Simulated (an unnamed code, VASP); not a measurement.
# CO2 in VASP and in the unnamed code

```
C O
1.0
    -1.95481    1.95481    2.96733
     1.95481   -1.95481    2.96733
     1.95481    1.95481   -2.96733
C O
2 4
Direct
  0.00000 0.00000 0.00000
  0.75000 0.25000 0.50000
  0.37500 0.29235 0.41735
  0.70765 0.12500 0.08265
  0.87500 0.95765 0.58265
  0.04235 0.62500 0.91735
```

Alike in both runs: task single point; functional PBE-based screened hybrid with a share of 0.75 of exact exchange and HFSCREEN = 0.1; k mesh 4 × 4 × 4; no spin polarisation.

|  | VASP | unnamed code |
| --- | --- | --- |
| version | VASP 6.6.1 | unnamed code |
| potentials or method | VASP PAW PBE potentials, release 64 (C, O) | plane waves |
| plane-wave cutoff (eV) | 520 | 420 |
| occupations | gaussian, width 0.01 eV | fixed |
| valence electrons in the cell | 32 | 32 |

```csv
,VASP,unnamed code,unnamed code less VASP
gap on the k mesh at the Fermi level (eV),15.58,15.62,+0.038
pressure (GPa),-22.3,-24.9,-2.62
"traceless stress, the component that is largest in VASP (GPa)",3.57,3.73,+0.165
rms of the force components (eV/Å),0.693,0.765,+0.0726
```

VASP's potentials were made for PBE, not for PBE-based screened hybrid. Atom by atom the forces differ by 0.073 eV/Å (rms over components). The unnamed code's warnings: stress exchange threshold loose, stress scf threshold loose.

The k mesh is coarse, so the values compare programs but aren't converged.

Run times:

- unnamed code: 17 s of wall time on 4 threads of an Arm Neoverse N1, started by `dft run input.yaml --threads 4 --pin off --max-ram 4608MiB --backend cpu --events-out ev --progress --plain --runs-dir out`.

Each run was timed once on a host shared with other jobs, which can slow it. A run may also have computed things that aren't shown. The unnamed code was a development build.
